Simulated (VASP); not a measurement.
# LiNbO3 (R-3c) in VASP: a series of runs, part 2 of 2

VASP 6.6.1. The steps go on from the part before.

### Step 5. Single point, PBE

This run uses another cell than the first one, of 9.84 Å³/atom.

Input file INCAR:

```
ALGO     = Normal         # electronic algorithm
EDIFF    = 1E-7           # SCF threshold, eV
ENCUT    = 520            # plane-wave cutoff, eV
GGA      = PE             # functional
ISIF     = 2              # what is computed and relaxed
ISMEAR   = 0              # smearing method
LASPH    = T              # aspherical terms in the spheres
LCHARG   = T              # write CHGCAR
LELF     = T              # ELF
LREAL    = F              # projectors in reciprocal space
LVHAR    = T            
LWAVE    = F              # write WAVECAR
NBANDS   = 45             # bands
NELM     = 60             # most SCF steps
PREC     = Accurate       # precision mode
SIGMA    = 0.05           # smearing width, eV
```

Input file KPOINTS:

```
k-points
0
Gamma
  6 6 6
```

Input file POSCAR:

```
LiNbO3
1.0
    2.5506000000      1.4725895967      4.3685666666
   -2.5506000000      1.4725895967      4.3685666666
    0.0000000000     -2.9451791931      4.3685666667
Li Nb O
2 2 6
Direct
    0.2500000000      0.2500000000      0.2500000000
    0.7500000000      0.7500000000      0.7500000000
    0.0000000000      0.0000000000      0.0000000000
    0.5000000000      0.5000000000      0.5000000000
    0.1303353734      0.3696646266      0.7500000000
    0.7500000000      0.1303353734      0.3696646266
    0.3696646266      0.7500000000      0.1303353734
    0.8696646266      0.6303353734      0.2500000000
    0.2500000000      0.8696646266      0.6303353734
    0.6303353734      0.2500000000      0.8696646266
```

Run with:

```
$ cat potpaw_PBE.64/Li_sv/POTCAR potpaw_PBE.64/Nb_sv/POTCAR potpaw_PBE.64/O/POTCAR > POTCAR
$ mpirun -np 1 vasp_std > vasp.out
```

Run time: 99 s. Hardware: 1 thread of Intel Xeon 6975P-C (Granite Rapids), shared host; peak memory 0.3 GiB.

The run converged. Its results:

```
Free energy            : -79.0169 eV
Largest force          : 0.782 eV/Å
Band gap on the k mesh : 2.82 eV (least direct gap 2.88 eV)
```

Forces in eV/Å, atoms in the order of the input:
```
Li   0.000  0.000  0.000
Li   0.000  0.000  0.000
Nb   0.000  0.000  0.000
Nb   0.000  0.000  0.000
O   -0.782  0.000  0.000
O    0.391 -0.677  0.000
O    0.391  0.677  0.000
O    0.782  0.000  0.000
O   -0.391  0.677  0.000
O   -0.391 -0.677  0.000
```

Levels at points of the mesh, in eV from the valence-band top:
| k point | band 30 | band 31 | band 32 | band 33 | band 34 | band 35 | band 36 | band 37 | band 38 | band 39 |
| --- | --- | --- | --- | --- | --- | --- | --- | --- | --- | --- |
| (0.00, 0.00, 0.00) | -0.34 | -0.34 | -0.29 | -0.29 | 0.00 | 2.88 | 2.88 | 2.95 | 5.31 | 5.31 |
| (0.50, 0.00, 0.00) | -0.54 | -0.31 | -0.31 | -0.26 | -0.26 | 4.64 | 4.64 | 4.70 | 4.70 | 4.85 |
| (0.50, 0.50, 0.00) | -1.13 | -0.78 | -0.45 | -0.34 | -0.23 | 2.82 | 4.05 | 4.46 | 4.91 | 5.65 |
| (0.50, 0.50, 0.50) | -0.59 | -0.42 | -0.42 | -0.42 | -0.42 | 4.52 | 4.52 | 5.00 | 5.00 | 5.00 |

Caveat: the cutoff is under 1.25 times the usual one of these potentials, so pressure, stress and relaxed cells hold a basis-set (Pulay) error.

### Step 6. Single point, PBE

This run uses another cell than the first one, of 9.87 Å³/atom.

Input file INCAR:

```
  PREC = Accurate
  ENCUT = 520
  EDIFF = 1E-6
  ISMEAR = 0
  SIGMA = 0.05
  LREAL = False
  LASPH = True
  NELM = 80
  ALGO = Normal
  ISIF = 2
  LWAVE = False
  LCHARG = False
  GGA = PE
  NBANDS = 45
```

Input file KPOINTS:

```
regular mesh
0
Gamma
  6 6 6
```

Edit POSCAR of step 5 so:

```diff
@@ -2,5 +2,5 @@
 1.0
-    2.5506000000      1.4725895967      4.3685666666
-   -2.5506000000      1.4725895967      4.3685666666
-    0.0000000000     -2.9451791931      4.3685666667
+    2.4896500000      1.4374000978      4.5984740720
+   -2.4896500000      1.4374000978      4.5984740720
+    0.0000000000     -2.8748001953      4.5984740721
 Li Nb O
```

Potentials or basis: VASP PAW PBE potentials, release 64 (Li_sv, Nb_sv, O).

Run with:

```
$ cat potpaw_PBE.64/Li_sv/POTCAR potpaw_PBE.64/Nb_sv/POTCAR potpaw_PBE.64/O/POTCAR > POTCAR
$ mpirun -np 1 vasp_std > vasp.out
```

OUTCAR:

```text
PREC = Accurate
   ENCUT = 520
   EDIFF = 1E-6
   ISMEAR = 0
   LREAL = False
   LASPH = True
   NELM = 80
   ISIF = 2
   GGA = PE

 ion  position               nearest neighbor table
   1  0.250  0.250  0.250-   8 1.89   9 1.89  10 1.89
   2  0.750  0.750  0.750-   5 1.89   6 1.89   7 1.89
   3  0.000  0.000  0.000-   7 1.93  10 1.93   9 1.93   6 1.93   5 1.93   8 1.93
   4  0.500  0.500  0.500-   6 1.93   9 1.93   7 1.93  10 1.93   5 1.93   8 1.93
   5  0.130  0.370  0.750-   2 1.89   3 1.93   4 1.93
   6  0.750  0.130  0.370-   2 1.89   4 1.93   3 1.93
   7  0.370  0.750  0.130-   2 1.89   3 1.93   4 1.93
   8  0.870  0.630  0.250-   1 1.89   3 1.93   4 1.93
   9  0.250  0.870  0.630-   1 1.89   4 1.93   3 1.93
  10  0.630  0.250  0.870-   1 1.89   3 1.93   4 1.93

  LATTYP: Found a trigonal (rhomboedric) cell.
 ALAT       =     5.4231393080
 COS(alpha) =     0.5784927303

  Lattice vectors:

 A1 = (   2.4896500000,   1.4374000978,   4.5984740720)
 A2 = (  -2.4896500000,   1.4374000978,   4.5984740720)
 A3 = (   0.0000000000,  -2.8748001953,   4.5984740721)
[... 202 lines left out ...]
      1     -49.6873      2.00000
      2     -49.6641      2.00000
      3     -38.2579      2.00000
      4     -38.2552      2.00000
      5     -26.0821      2.00000
      6     -26.0754      2.00000
[... 1141 lines left out ...]
     44      14.7560      0.00000
     45      15.1984      0.00000

 [... further k-points ...]

------------------------ aborting loop because EDIFF is reached ----------------------------------------

  FORCE on cell =-STRESS in cart. coord.  units (eV):
  Direction    XX          YY          ZZ          XY          YZ          ZX
  --------------------------------------------------------------------------------------
  -------------------------------------------------------------------------------------
  Total       16.7787678     16.7787678     10.9170828     -0.0000000     -0.0000000     -0.0000000
  in kB      272.2636644    272.2636644    177.1479894     -0.0000000     -0.0000000     -0.0000000
  external PRESSURE =     240.5584394 kB  Pullay stress =       0.0000000 kB

 VOLUME and BASIS-vectors are now :
 -----------------------------------------------------------------------------
  energy-cutoff  :      520.00
  volume of cell :       98.74
      direct lattice vectors                 reciprocal lattice vectors
     2.489650000  1.437400098  4.598474072     0.200831442  0.115950087  0.072487814
    -2.489650000  1.437400098  4.598474072    -0.200831442  0.115950087  0.072487814
     0.000000000 -2.874800195  4.598474072     0.000000000 -0.231900174  0.072487814

 POSITION                                       TOTAL-FORCE (eV/Angst)
 -----------------------------------------------------------------------------------
      0.00000      0.00000      3.44886        -0.000000     -0.000000     -0.000000
      0.00000      0.00000     10.34657        -0.000000     -0.000000     -0.000000
      0.00000      0.00000      0.00000        -0.000000     -0.000000     -0.000000
      0.00000      0.00000      6.89771        -0.000000     -0.000000     -0.000000
     -0.59585     -1.43740      5.74809        -0.826285     -0.000000      0.000000
      1.54275      0.20268      5.74809         0.413143     -0.715584      0.000000
     -0.94690      1.23472      5.74809         0.413143      0.715584     -0.000000
      0.59585      1.43740      8.04733         0.826285     -0.000000     -0.000000
     -1.54275     -0.20268      8.04733        -0.413143      0.715584     -0.000000
      0.94690     -1.23472      8.04733        -0.413143     -0.715584      0.000000
 -----------------------------------------------------------------------------------
    total drift:                               -0.000000      0.000000     -0.000000

  FREE ENERGIE OF THE ION-ELECTRON SYSTEM (eV)
  ---------------------------------------------------
  free  energy   TOTEN  =       -78.9607142858 eV

  energy  without entropy=      -78.9607142858  energy(sigma->0) =      -78.96071429
```

stdout:

```text
POSCAR found type information on POSCAR LiNbO
 POSCAR found :  3 types and      10 ions
 scaLAPACK will be used
 LDA part: xc-table for (Slater+PW92), standard interpolation
 POSCAR, INCAR and KPOINTS ok, starting setup
 FFT: planning ... GRIDC
 FFT: planning ... GRID_SOFT
 FFT: planning ... GRID
 WAVECAR not read
 entering main loop
```

It took 99 s on 1 thread of Intel Xeon 6975P-C (Granite Rapids), shared host; peak memory 0.29 GiB.

Results:

```
Free energy            : -78.9607 eV
Largest force          : 0.826 eV/Å
Band gap on the k mesh : 2.74 eV (least direct gap 2.93 eV)
```

Forces on the atoms (eV/Å):
```
Li   0.000  0.000  0.000
Li   0.000  0.000  0.000
Nb   0.000  0.000  0.000
Nb   0.000  0.000  0.000
O   -0.826  0.000  0.000
O    0.413 -0.716  0.000
O    0.413  0.716  0.000
O    0.826  0.000  0.000
O   -0.413  0.716  0.000
O   -0.413 -0.716  0.000
```

Caveat: the cutoff is under 1.25 times the usual one of these potentials, so pressure, stress and relaxed cells hold a basis-set (Pulay) error.

### Step 7. The runs side by side

| cell | gap on the mesh (eV) | largest force (eV/Å) |
| --- | --- | --- |
| a = 5.358 Å, angles 55.4°, 10 atoms | 2.83 | 0.98 |
| a = 5.518 Å, angles 52.2°, 10 atoms | 2.60 | 0.99 |
| a = 5.584 Å, angles 51.6°, 10 atoms | 2.49 | 0.83 |
| a = 5.269 Å, angles 57.9°, 10 atoms | 2.82 | 0.78 |
| a = 5.423 Å, angles 54.7°, 10 atoms | 2.74 | 0.83 |

Alike in all rows: task single point; level PBE; potentials or basis VASP PAW PBE potentials, release 64 (Li_sv, Nb_sv, O); no spin polarisation; k mesh 6 × 6 × 6; cutoff (eV) 520; smearing gaussian 0.05 eV.

Caveats: the cutoff is under 1.25 times the usual one of these potentials, so pressure, stress and relaxed cells hold a basis-set (Pulay) error.

Absolute energies hang on the potentials; compare differences alone.
